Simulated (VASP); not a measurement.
# AlNi (R-3m) in VASP: electric field gradients with PBE

Aim: the electric field gradients of AlNi with PBE.

Program: VASP 6.6.1. These are calculated values, not measurements. Logs are shortened: lines on timing, memory, paths and dates and some standing lists are left out, and cuts for length are marked.

## Step 1: The cell of the first run

Symmetry: R-3m, No. 166, trigonal system. Conventional cell: a = 4.135 Å, b = 4.135 Å, c = 4.840 Å, α = 90.00°, β = 90.00°, γ = 120.00°. Al (site symmetry -3m) has 8 Ni at 2.42 to 2.52 Å and 6 Al at 2.88 Å within 3.2 Å. Ni (site symmetry -3m) has 8 Al at 2.42 to 2.52 Å and 6 Ni at 2.88 Å within 3.2 Å.

## Step 2: Electric field gradients, PBE, collinear spin, ferromagnetic start (equal xy, yz and zx shear strains of -3 %)

INCAR

```
PREC     = Accurate       # precision mode
ENCUT    = 520            # plane-wave cutoff, eV
EDIFF    = 1E-8           # SCF threshold, eV
ISMEAR   = -1             # smearing method
SIGMA    = 0.05           # smearing width, eV
LREAL    = False          # projectors in reciprocal space
LASPH    = True           # aspherical terms in the spheres
NELM     = 150            # most SCF steps
ALGO     = Normal         # electronic algorithm
ISIF     = 2              # what is computed and relaxed
LWAVE    = False          # write WAVECAR
LCHARG   = False          # write CHGCAR
ISPIN    = 2              # spin polarisation
MAGMOM   = 0 1.5          # initial moments
LORBIT   = 11             # projections on sites
LMAXMIX  = 4              # l up to which the mixer works
GGA      = PE             # functional
LEFG     = True         
NBANDS   = 18             # bands
```

KPOINTS

```
regular mesh
0
Gamma
  13 13 13
```

POSCAR

```
AlNi
1.0
    2.8810000000     -0.0432150000     -0.0432150000
   -0.0432150000      2.8810000000     -0.0432150000
   -0.0432150000     -0.0432150000      2.8810000000
Al Ni
1 1
Direct
    0.0000000000      0.0000000000      0.0000000000
    0.5000000000      0.5000000000      0.5000000000
```

Potentials or basis: VASP PAW PBE potentials, release 64 (Al, Ni).

On the command line:

```bash
cat potpaw_PBE.64/Al/POTCAR potpaw_PBE.64/Ni/POTCAR > POTCAR
mpirun -np 1 vasp_std > vasp.out
```

OUTCAR:

```text
PREC = Accurate
   ENCUT = 520
   EDIFF = 1E-8
   ISMEAR = -1
   LREAL = False
   LASPH = True
   NELM = 150
   ISIF = 2
   ISPIN = 2
   LORBIT = 11
   GGA = PE

 ion  position               nearest neighbor table
   1  0.000  0.000  0.000-   2 2.42   2 2.42   2 2.52   2 2.52   2 2.52   2 2.52   2 2.52   2 2.52

   2  0.500  0.500  0.500-   1 2.42   1 2.42   1 2.52   1 2.52   1 2.52   1 2.52   1 2.52   1 2.52

  LATTYP: Found a trigonal (rhomboedric) cell.
 ALAT       =     2.8816481521
 COS(alpha) =    -0.0297616073

  Lattice vectors:

 A1 = (   2.8810000000,  -0.0432150000,  -0.0432150000)
 A2 = (  -0.0432150000,   2.8810000000,  -0.0432150000)
 A3 = (  -0.0432150000,  -0.0432150000,   2.8810000000)

Analysis of symmetry for initial positions (statically):
=====================================================================
 Subroutine PRICEL returns:
 Original cell was already a primitive cell.

 Routine SETGRP: Setting up the symmetry group for a
 trigonal (rhombohedral) supercell.

 Subroutine GETGRP returns: Found 12 space group operations
 (whereof 12 operations were pure point group operations)
 out of a pool of 12 trial point group operations.

The static configuration has the point symmetry D_3d.

Analysis of symmetry for dynamics (positions and initial velocities):
=====================================================================
 Subroutine PRICEL returns:
 Original cell was already a primitive cell.

 Routine SETGRP: Setting up the symmetry group for a
 trigonal (rhombohedral) supercell.

 Subroutine GETGRP returns: Found 12 space group operations
 (whereof 12 operations were pure point group operations)
 out of a pool of 12 trial point group operations.

The dynamic configuration has the point symmetry D_3d.

Analysis of structural, dynamic, and magnetic symmetry:
=====================================================================
 Subroutine PRICEL returns:
 Original cell was already a primitive cell.

 Routine SETGRP: Setting up the symmetry group for a
 trigonal (rhombohedral) supercell.

 Subroutine GETGRP returns: Found 12 space group operations
 (whereof 12 operations were pure point group operations)
 out of a pool of 12 trial point group operations.

The overall configuration has the point symmetry D_3d.

 Subroutine INISYM returns: Found 12 space group operations
 (whereof 12 operations are pure point group operations),
 and found     1 'primitive' translations

----------------------------------------------------------------------------------------

                                     Primitive cell

  volume of cell :      23.8965

  direct lattice vectors                    reciprocal lattice vectors
     2.881000000 -0.043215000 -0.043215000     0.347260348  0.005288229  0.005288229
    -0.043215000  2.881000000 -0.043215000     0.005288229  0.347260348  0.005288229
    -0.043215000 -0.043215000  2.881000000     0.005288229  0.005288229  0.347260348

  length of vectors
     2.881648152  2.881648152  2.881648152     0.347340870  0.347340870  0.347340870

  position of ions in fractional coordinates (direct lattice)
     0.000000000  0.000000000  0.000000000
     0.500000000  0.500000000  0.500000000

  ion indices of the primitive-cell ions
   primitive index   ion index
                 1           1
                 2           2

----------------------------------------------------------------------------------------

 KPOINTS: regular mesh

Automatic generation of k-mesh.
 Grid dimensions read from file:
 generate k-points for:   13   13   13

 Generating k-lattice:

  Cartesian coordinates                     Fractional coordinates (reciprocal lattice)
     0.026712334  0.000406787  0.000406787     0.076923077 -0.000000000 -0.000000000
     0.000406787  0.026712334  0.000406787    -0.000000000  0.076923077 -0.000000000
     0.000406787  0.000406787  0.026712334    -0.000000000 -0.000000000  0.076923077

  Length of vectors
     0.026718528  0.026718528  0.026718528

  Shift w.r.t. Gamma in fractional coordinates (k-lattice)
     0.000000000  0.000000000  0.000000000

 Subroutine IBZKPT returns following result:
 ===========================================

 Found    231 irreducible k-points:

 Following reciprocal coordinates:
            Coordinates               Weight
  0.000000  0.000000  0.000000      1.000000
  0.076923 -0.000000  0.000000      6.000000
  0.153846  0.000000  0.000000      6.000000
  0.230769 -0.000000  0.000000      6.000000
  0.307692  0.000000  0.000000      6.000000
  0.384615 -0.000000 -0.000000      6.000000
[... 16 lines left out ...]
  0.384615  0.153846 -0.000000     12.000000
  0.461538  0.153846  0.000000     12.000000
 [... further k-points ...]
   k-points           NKPTS =    231   k-points in BZ     NKDIM =    231   number of bands    NBANDS=     18
   number of dos      NEDOS =    301   number of ions     NIONS =      2
   total plane-waves  NPLWV =  13824
   dimension x,y,z NGX =    24 NGY =   24 NGZ =   24
   dimension x,y,z NGXF=    48 NGYF=   48 NGZF=   48
   ions per type =               1   1
   NGX,Y,Z   is equivalent  to a cutoff of  13.85, 13.85, 13.85 a.u.
   NGXF,Y,Z  is equivalent  to a cutoff of  27.69, 27.69, 27.69 a.u.
 SYSTEM =  unknown system
   PREC   = accura    normal or accurate (medium, high low for compatibility)
   ISTART =      0    job   : 0-new  1-cont  2-samecut
   ICHARG =      2    charge: 1-file 2-atom 10-const
   ISPIN  =      2    spin polarized calculation?
   LNONCOLLINEAR =      F non collinear calculations
   LSORBIT =      F    spin-orbit coupling
   LASPH  =      T    aspherical Exc in radial PAW
   ENCUT  =  520.0 eV  38.22 Ry    6.18 a.u.   5.36  5.36  5.36*2*pi/ulx,y,z
   NELM   =    150;   NELMIN=  2; NELMDL= -5     # of ELM steps
   EDIFF  = 0.1E-07   stopping-criterion for ELM
   LREAL  =      F    real-space projection
   EDIFFG = 0.1E-06   stopping-criterion for IOM
   NSW    =      0    number of steps for IOM
   IBRION =     -1    ionic relax: 0-MD 1-quasi-New 2-CG
   NFREE  =      0    steps in history (QN), initial steepest desc. (CG)
   ISIF   =      2    stress and relaxation
   ISYM   =      2    0-nonsym 1-usesym 2-fastsym
   POTIM  = 0.5000    time-step for ionic-motion
   TEBEG  =    0.0;   TEEND  =   0.0 temperature during run
   PSTRESS=    0.0 pullay stress
   NELECT =      13.0000    total number of electrons
   NUPDOWN=      -1.0000    fix difference up-down
   EMIN   =  10.00;   EMAX   =-10.00  energy-range for DOS
   EFERMI =   0.00;   METHOD = LEGACY
   ISMEAR =    -1;   SIGMA  =   0.05  broadening in eV -4-tet -1-fermi 0-gaus
   EFERMI_NEDOS =   21; number of points for ismear=-14 and -15
   IALGO  =     38    algorithm
   IMIX   =      4    mixing-type and parameters
     AMIX     =   0.40;   BMIX     =  1.00
     AMIX_MAG =   1.60;   BMIX_MAG =  1.00
  volume/ion in A,a.u.               =      11.95        80.63
  Fermi-wavevector in a.u.,A,eV,Ry     =   1.336425  2.525478 24.300455  1.786033
  Thomas-Fermi vector in A             =   2.465053
   LORBIT       =     11    0 simple, 1 ext, 2 COOP (PROOUT), +10 PAW based schemes
   GGA     = PE    functional components
   LHFCALC =     F    Hartree Fock is set to
   AEXX    =    0.0000 exact exchange contribution
   IVDW    =     0    specifies the selected vdW correction
   LEPSILON=     F    determine dielectric tensor
   LRPA    =     F    only Hartree local field effects (RPA)
 spin polarized calculation
  energy-cutoff  :      520.00
  volume of cell :       23.90
 maximum number of plane-waves:       675
 NGX is ok and might be reduce to    24

 number of electron      13.0000010 magnetization      -0.0000421

 number of electron      13.0000010 magnetization       0.0000012

 Free energy of the ion-electron system (eV)
  ---------------------------------------------------
  ext. energy  EPLUGINS =         0.00000000
  ---------------------------------------------------
  free energy    TOTEN  =       -10.51633423 eV

  energy without entropy =      -10.51147429  energy(sigma->0) =      -10.51390426

 E-fermi :  10.0357     XC(G=0): -12.0502

 val. band max:       10.0148015775   @ k =  -0.3846   0.2308   0.1538
 cond. band min:      10.0622054047   @ k =  -0.3077  -0.3846   0.1538
 fundamental gap:      0.0474038272
 Fermi energy:        10.0357197400

 spin component 1

 k-point     1 :       0.0000    0.0000    0.0000
  band No.  band energies     occupation
      1      -1.1071      1.00000
      2       6.8081      1.00000
      3       6.8081      1.00000
      4       8.4060      1.00000
      5       8.5256      1.00000
      6       8.5256      1.00000
[... 10 lines left out ...]
     17      33.0674      0.00000
     18      33.0674      0.00000
[... 466 lines left out ...]
      2       4.0600      1.00000
      3       7.3329      1.00000
      4       7.6753      1.00000
      5       7.8591      1.00000
      6       8.4316      1.00000
[... 10 lines left out ...]
     17      32.9693      0.00000
     18      35.0034      0.00000

 [... further k-points ...]

 spin component 2

 k-point     1 :       0.0000    0.0000    0.0000
  band No.  band energies     occupation
      1      -1.1071      1.00000
      2       6.8082      1.00000
      3       6.8082      1.00000
      4       8.4060      1.00000
      5       8.5256      1.00000
      6       8.5256      1.00000
[... 10 lines left out ...]
     17      33.0674      0.00000
     18      33.0674      0.00000
[... 466 lines left out ...]
      2       4.0600      1.00000
      3       7.3329      1.00000
      4       7.6753      1.00000
      5       7.8591      1.00000
      6       8.4316      1.00000
[... 10 lines left out ...]
     17      32.9693      0.00000
     18      35.0034      0.00000

 [... further k-points ...]

------------------------ aborting loop because EDIFF is reached ----------------------------------------

  FORCE on cell =-STRESS in cart. coord.  units (eV):
  Direction    XX          YY          ZZ          XY          YZ          ZX
  --------------------------------------------------------------------------------------
  -------------------------------------------------------------------------------------
  Total        0.3781526      0.3781526      0.3781526      0.6067570      0.6067570      0.6067570
  in kB       25.3538573     25.3538573     25.3538573     40.6810186     40.6810186     40.6810186
  external PRESSURE =      25.3538573 kB  Pullay stress =       0.0000000 kB

 VOLUME and BASIS-vectors are now :
 -----------------------------------------------------------------------------
  energy-cutoff  :      520.00
  volume of cell :       23.90
      direct lattice vectors                 reciprocal lattice vectors
     2.881000000 -0.043215000 -0.043215000     0.347260348  0.005288229  0.005288229
    -0.043215000  2.881000000 -0.043215000     0.005288229  0.347260348  0.005288229
    -0.043215000 -0.043215000  2.881000000     0.005288229  0.005288229  0.347260348

 POSITION                                       TOTAL-FORCE (eV/Angst)
 -----------------------------------------------------------------------------------
      0.00000      0.00000      0.00000         0.000000     -0.000000      0.000000
      1.39728      1.39728      1.39728        -0.000000      0.000000      0.000000
 -----------------------------------------------------------------------------------
    total drift:                                0.000000      0.000000     -0.000000

  FREE ENERGIE OF THE ION-ELECTRON SYSTEM (eV)
  ---------------------------------------------------
  free  energy   TOTEN  =       -10.5163342338 eV

  energy  without entropy=      -10.5114742899  energy(sigma->0) =      -10.51390426

 Electric field gradients (V/A^2)
---------------------------------------------------------------------
 ion       V_xx      V_yy      V_zz      V_xy      V_xz      V_yz
---------------------------------------------------------------------
   1      -0.000     0.000    -0.000    -4.152    -4.152    -4.152
   2      -0.000     0.000     0.000    -4.053    -4.053    -4.053
---------------------------------------------------------------------

 Electric field gradients after diagonalization (V/A^2)
 (convention: |V_zz| > |V_xx| > |V_yy|)
----------------------------------------------------------------------
 ion       V_xx      V_yy      V_zz     asymmetry (V_yy - V_xx)/ V_zz
----------------------------------------------------------------------
   1       4.152     4.152    -8.304       0.000
   2       4.053     4.053    -8.106       0.000
----------------------------------------------------------------------

           NMR quadrupolar parameters

 Cq : quadrupolar parameter    Cq=e*Q*V_zz/h
 eta: asymmetry parameters     (V_yy - V_xx)/ V_zz
 Q  : nuclear electric quadrupole moment in mb (millibarn)
----------------------------------------------------------------------
 ion       Cq(MHz)       eta       Q (mb)
----------------------------------------------------------------------
   1      -0.020       0.000       1.000
   2      -0.020       0.000       1.000
----------------------------------------------------------------------

 total charge

# of ion       s       p       d       tot
------------------------------------------
    1        0.385   0.414   0.000   0.800
    2        0.476   0.516   8.477   9.470
--------------------------------------------------
tot          0.861   0.931   8.477  10.269

 magnetization (x)

# of ion       s       p       d       tot
------------------------------------------
    1        0.000   0.000   0.000   0.000
    2       -0.000   0.000  -0.000  -0.000
--------------------------------------------------
tot          0.000   0.000  -0.000   0.000
```

It took 1.9 min on 1 thread of AMD EPYC 9R45 (Zen 5), shared host; peak memory 0.24 GiB.

Results:

* Free energy: -10.5163 eV
* Pressure: 2.5 GPa
* Net moment: 0.00 μB per cell
* Largest electric field gradient by atom: Al -8.3; Ni -8.1 V/Å²
* Valence electrons inside the program's atomic spheres: Al 0.80; Ni 9.47

Levels at points of the mesh, in eV from the Fermi level:
Spin up:
```csv
k point,band 4,band 5,band 6,band 7,band 8,band 9
"(0.00, 0.00, 0.00)",-1.63,-1.51,-1.51,5.31,5.62,5.62
```
Spin down:
```tsv
k point	band 3	band 4	band 5	band 6	band 7	band 8	band 9	band 10
(0.00, 0.00, 0.00)	-3.23	-1.63	-1.51	-1.51	5.31	5.62	5.62	8.14
```

Electric field gradients, principal values (V/Å²):
```
atom  least  middle  greatest (by size)
1 Al  4.152   4.152              -8.304
2 Ni  4.053   4.053              -8.106
```

Caveat: the cell differs from its parent crystal (equal xy, yz and zx shear strains of -3 %); the moments typed at the start vanished in this run; without QUAD_EFG the Cq values of the log hold for a quadrupole moment of 1 mb, not for the nuclei.
